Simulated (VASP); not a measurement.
# SiO2 (P3_121) in VASP: single point with RPBE

Aim: the single point of SiO2 with RPBE.

Program: VASP 6.6.1. These are calculated values, not measurements. Logs are shortened: lines on timing, memory, paths and dates and some standing lists are left out, and cuts for length are marked.

## (1) The cell of the first run

It takes space group P3_121 (No. 152, trigonal). Conventional cell: a = 5.104 Å, b = 5.104 Å, c = 5.585 Å, α = 90.00°, β = 90.00°, γ = 120.00°. Within 2.2 Å of Si (site symmetry 2) lie 4 O at 1.63 Å. Within 2.2 Å of O (site symmetry 1) lie 2 Si at 1.63 Å.

## (2) Single point, RPBE

INCAR

```
PREC = Accurate
ENCUT = 600
EDIFF = 1E-6
ISMEAR = 0
SIGMA = 0.01
LREAL = False
LASPH = True
NELM = 120
ALGO = Normal
ISIF = 2
LWAVE = False
LCHARG = False
GGA = RP
NBANDS = 34
GGA_COMPAT = False
```

KPOINTS

```
regular mesh
0
Gamma
  4 4 4
```

POSCAR

```
SiO2
1.0
    5.1037754596      0.0000000000      0.0000000000
   -2.5518877298      4.4199992032      0.0000000000
    0.0000000000      0.0000000000      5.5850430443
Si O
3 6
Direct
    0.5144268284      0.0000000000      0.3333333333
    0.0000000000      0.5144268284      0.6666666667
    0.4855731716      0.4855731716      0.0000000000
    0.1777502251      0.4161906679      0.8579897933
    0.5838093321      0.7615595572      0.1913231266
    0.2384404428      0.8222497749      0.5246564600
    0.4161906679      0.1777502251      0.1420102067
    0.7615595572      0.5838093321      0.8086768734
    0.8222497749      0.2384404428      0.4753435400
```

Potentials or basis: VASP PAW PBE potentials, release 64 (Si, O).

Started as:

```
> cat potpaw_PBE.64/Si/POTCAR potpaw_PBE.64/O/POTCAR > POTCAR
> mpirun -np 1 vasp_std > vasp.out
```

OUTCAR:

```text
PREC = Accurate
   ENCUT = 600
   EDIFF = 1E-6
   ISMEAR = 0
   LREAL = False
   LASPH = True
   NELM = 120
   ISIF = 2
   GGA = RP

 ion  position               nearest neighbor table
   1  0.514  0.000  0.333-   5 1.63   9 1.63   7 1.63   6 1.63
   2  0.000  0.514  0.667-   6 1.63   8 1.63   4 1.63   9 1.63
   3  0.486  0.486  0.000-   7 1.63   4 1.63   5 1.63   8 1.63
   4  0.178  0.416  0.858-   3 1.63   2 1.63
   5  0.584  0.762  0.191-   1 1.63   3 1.63
   6  0.238  0.822  0.525-   2 1.63   1 1.63
   7  0.416  0.178  0.142-   3 1.63   1 1.63
   8  0.762  0.584  0.809-   2 1.63   3 1.63
   9  0.822  0.238  0.475-   1 1.63   2 1.63

  LATTYP: Found a hexagonal cell.
 ALAT       =     5.1037754596
 C/A-ratio  =     1.0942963868

  Lattice vectors:

 A1 = (   5.1037754596,   0.0000000000,   0.0000000000)
 A2 = (  -2.5518877298,   4.4199992032,   0.0000000000)
 A3 = (   0.0000000000,   0.0000000000,   5.5850430443)

Analysis of symmetry for initial positions (statically):
=====================================================================
 Subroutine PRICEL returns:
 Original cell was already a primitive cell.

 Routine SETGRP: Setting up the symmetry group for a
 hexagonal supercell.

 Subroutine GETGRP returns: Found  6 space group operations
 (whereof  2 operations were pure point group operations)
 out of a pool of 24 trial point group operations.

The static configuration has the point symmetry C_2 .
 The point group associated with its full space group is D_3 .

Analysis of symmetry for dynamics (positions and initial velocities):
=====================================================================
 Subroutine PRICEL returns:
 Original cell was already a primitive cell.

 Routine SETGRP: Setting up the symmetry group for a
 hexagonal supercell.

 Subroutine GETGRP returns: Found  6 space group operations
 (whereof  2 operations were pure point group operations)
 out of a pool of 24 trial point group operations.

The dynamic configuration has the point symmetry C_2 .
 The point group associated with its full space group is D_3 .

 Subroutine INISYM returns: Found  6 space group operations
 (whereof  2 operations are pure point group operations),
 and found     1 'primitive' translations
[... 98 lines left out ...]
   LREAL  =      F    real-space projection
   EDIFFG = 0.1E-04   stopping-criterion for IOM
   NSW    =      0    number of steps for IOM
   IBRION =     -1    ionic relax: 0-MD 1-quasi-New 2-CG
   NFREE  =      0    steps in history (QN), initial steepest desc. (CG)
   ISIF   =      2    stress and relaxation
   ISYM   =      2    0-nonsym 1-usesym 2-fastsym
   POTIM  = 0.5000    time-step for ionic-motion
   TEBEG  =    0.0;   TEEND  =   0.0 temperature during run
   PSTRESS=    0.0 pullay stress
   NELECT =      48.0000    total number of electrons
   NUPDOWN=      -1.0000    fix difference up-down
   EMIN   =  10.00;   EMAX   =-10.00  energy-range for DOS
   EFERMI =   0.00;   METHOD = LEGACY
   ISMEAR =     0;   SIGMA  =   0.01  broadening in eV -4-tet -1-fermi 0-gaus
   EFERMI_NEDOS =   21; number of points for ismear=-14 and -15
   IALGO  =     38    algorithm
   IMIX   =      4    mixing-type and parameters
     AMIX     =   0.40;   BMIX     =  1.00
     AMIX_MAG =   1.60;   BMIX_MAG =  1.00
  volume/ion in A,a.u.               =      14.00        94.47
  Fermi-wavevector in a.u.,A,eV,Ry     =   1.186793  2.242714 19.163517  1.408479
  Thomas-Fermi vector in A             =   2.322959
   LORBIT       =      0    0 simple, 1 ext, 2 COOP (PROOUT), +10 PAW based schemes
   GGA     = RP    functional components
   LHFCALC =     F    Hartree Fock is set to
   AEXX    =    0.0000 exact exchange contribution
   IVDW    =     0    specifies the selected vdW correction
   LEPSILON=     F    determine dielectric tensor
   LRPA    =     F    only Hartree local field effects (RPA)
 non-spin polarized calculation
 Gauss-broadening in eV      SIGMA  =   0.01
  energy-cutoff  :      600.00
  volume of cell :      125.99
 maximum number of plane-waves:      4222
 NGX is ok and might be reduce to    42
   NGX = 21   NGY = 21   NGZ = 23

 number of electron      47.9999976 magnetization

 Free energy of the ion-electron system (eV)
  ---------------------------------------------------
  ext. energy  EPLUGINS =         0.00000000
  ---------------------------------------------------
  free energy    TOTEN  =       -68.36504619 eV

  energy without entropy =      -68.36504619  energy(sigma->0) =      -68.36504619

 E-fermi :   0.5199     XC(G=0):  -8.3144

 val. band max:        0.4603674174   @ k =   0.5000   0.0000   0.0000
 cond. band min:       6.1671631714   @ k =   0.0000   0.0000   0.0000
 fundamental gap:      5.7067957539
 Fermi energy:         0.5199293008

 k-point     1 :       0.0000    0.0000    0.0000
  band No.  band energies     occupation
      1     -18.7711      2.00000
      2     -17.3996      2.00000
      3     -17.3996      2.00000
      4     -16.8435      2.00000
      5     -16.8010      2.00000
      6     -16.8010      2.00000
[... 470 lines left out ...]
     33      11.5733      0.00000
     34      12.2398      0.00000

------------------------ aborting loop because EDIFF is reached ----------------------------------------

  FORCE on cell =-STRESS in cart. coord.  units (eV):
  Direction    XX          YY          ZZ          XY          YZ          ZX
  --------------------------------------------------------------------------------------
  -------------------------------------------------------------------------------------
  Total       -0.4943455     -0.4943455     -0.4630523      0.0000000     -0.0000000      0.0000000
  in kB       -6.2863841     -6.2863841     -5.8884416      0.0000000     -0.0000000      0.0000000
  external PRESSURE =      -6.1537366 kB  Pullay stress =       0.0000000 kB

 VOLUME and BASIS-vectors are now :
 -----------------------------------------------------------------------------
  energy-cutoff  :      600.00
  volume of cell :      125.99
      direct lattice vectors                 reciprocal lattice vectors
     5.103775460  0.000000000  0.000000000     0.195933385  0.113122192  0.000000000
    -2.551887730  4.419999203  0.000000000     0.000000000  0.226244385  0.000000000
     0.000000000  0.000000000  5.585043044     0.000000000  0.000000000  0.179049650

 POSITION                                       TOTAL-FORCE (eV/Angst)
 -----------------------------------------------------------------------------------
      2.62552      0.00000      1.86168         0.007783      0.000000     -0.000000
     -1.31276      2.27377      3.72336        -0.003892      0.006740      0.000000
      1.23913      2.14623      0.00000        -0.003892     -0.006740      0.000000
     -0.15487      1.83956      4.79191         0.007893      0.034098     -0.011368
      1.03622      3.36609      1.06855        -0.033476     -0.010214     -0.011368
     -0.88134      3.63434      2.93023         0.025583     -0.023884     -0.011368
      1.67055      0.78566      0.79313         0.025583      0.023884      0.011368
      2.39701      2.58044      4.51650         0.007893     -0.034098      0.011368
      3.58810      1.05391      2.65481        -0.033476      0.010214      0.011368
 -----------------------------------------------------------------------------------
    total drift:                                0.000000     -0.000000      0.000000

  FREE ENERGIE OF THE ION-ELECTRON SYSTEM (eV)
  ---------------------------------------------------
  free  energy   TOTEN  =       -68.3650461915 eV

  energy  without entropy=      -68.3650461915  energy(sigma->0) =      -68.36504619
```

OSZICAR:

```text
N       E                     dE             d eps       ncg     rms          rms(c)
DAV:   1     0.315377909116E+03    0.31538E+03   -0.26671E+04   884   0.144E+03
DAV:   2    -0.550292894275E+02   -0.37041E+03   -0.35783E+03  1146   0.316E+02
DAV:   3    -0.773651002207E+02   -0.22336E+02   -0.22228E+02  1104   0.813E+01
DAV:   4    -0.776292152222E+02   -0.26412E+00   -0.26380E+00  1128   0.994E+00
DAV:   5    -0.776331142780E+02   -0.38991E-02   -0.38966E-02  1104   0.119E+00    0.256E+01
DAV:   6    -0.682085519001E+02    0.94246E+01   -0.34367E+01  1024   0.311E+01    0.126E+01
DAV:   7    -0.682909068625E+02   -0.82355E-01   -0.10194E+00  1072   0.490E+00    0.449E+00
DAV:   8    -0.683322072041E+02   -0.41300E-01   -0.48105E-02  1088   0.169E+00    0.175E+00
DAV:   9    -0.683619065255E+02   -0.29699E-01   -0.41275E-02   984   0.144E+00    0.440E-01
DAV:  10    -0.683651364691E+02   -0.32299E-02   -0.60668E-03  1080   0.447E-01    0.120E-01
DAV:  11    -0.683650222723E+02    0.11420E-03   -0.13191E-03  1072   0.215E-01    0.293E-02
DAV:  12    -0.683650398407E+02   -0.17568E-04   -0.37849E-05  1096   0.372E-02    0.274E-02
DAV:  13    -0.683650456589E+02   -0.58182E-05   -0.17944E-05   976   0.276E-02    0.164E-03
DAV:  14    -0.683650461915E+02   -0.53261E-06   -0.61263E-07   808   0.502E-03
   1 F= -.68365046E+02 E0= -.68365046E+02  d E =-.103576E-18
```

stdout:

```text
POSCAR found type information on POSCAR SiO
 POSCAR found :  2 types and       9 ions
 scaLAPACK will be used
 -----------------------------------------------------------------------------
|                                                                             |
|                                                                             |
|     You enforced a specific xc type in the INCAR file but a different       |
|     I HOPE YOU KNOW WHAT YOU ARE DOING!                                     |
|                                                                             |
 -----------------------------------------------------------------------------

 LDA part: xc-table for (Slater+PW92), standard interpolation
 POSCAR, INCAR and KPOINTS ok, starting setup
 FFT: planning ... GRIDC
 FFT: planning ... GRID_SOFT
 FFT: planning ... GRID
 WAVECAR not read
 entering main loop
```

Wall time 87 s (1 thread of Intel Xeon Platinum 8259CL at 2.50GHz (Skylake/Cascade Lake), shared host); peak memory 0.28 GiB.

What came out:

| Item | Value |
| --- | --- |
| Free energy | -68.3650 eV |
| Pressure | -0.6 GPa |
| Largest force | 0.037 eV/Å |
| Band gap on the k mesh | 5.71 eV (least direct gap 6.01 eV) |

Forces on the atoms (eV/Å):
```
Si   0.008  0.000  0.000
Si  -0.004  0.007  0.000
Si  -0.004 -0.007  0.000
O    0.008  0.034 -0.011
O   -0.033 -0.010 -0.011
O    0.026 -0.024 -0.011
O    0.026  0.024  0.011
O    0.008 -0.034  0.011
O   -0.033  0.010  0.011
```

Levels at points of the mesh, in eV from the valence-band top:
| k point | band 20 | band 21 | band 22 | band 23 | band 24 | band 25 | band 26 | band 27 | band 28 | band 29 |
| --- | --- | --- | --- | --- | --- | --- | --- | --- | --- | --- |
| (0.00, 0.00, 0.00) | -0.91 | -0.91 | -0.37 | -0.37 | -0.30 | 5.71 | 9.06 | 9.06 | 9.20 | 9.20 |
| (0.50, 0.00, 0.00) | -1.08 | -1.03 | -0.86 | -0.29 | 0.00 | 7.75 | 8.56 | 9.49 | 9.64 | 9.93 |
| (0.00, 0.00, 0.50) | -1.63 | -1.07 | -0.20 | -0.05 | -0.05 | 7.54 | 7.54 | 8.69 | 9.62 | 9.62 |
| (0.50, 0.00, 0.50) | -1.18 | -0.84 | -0.69 | -0.63 | -0.26 | 8.19 | 8.84 | 9.48 | 9.65 | 10.01 |

Caveat: the PAW data sets were made with another functional, which shifts forces and pressure a little. A k mesh can miss the band edges.
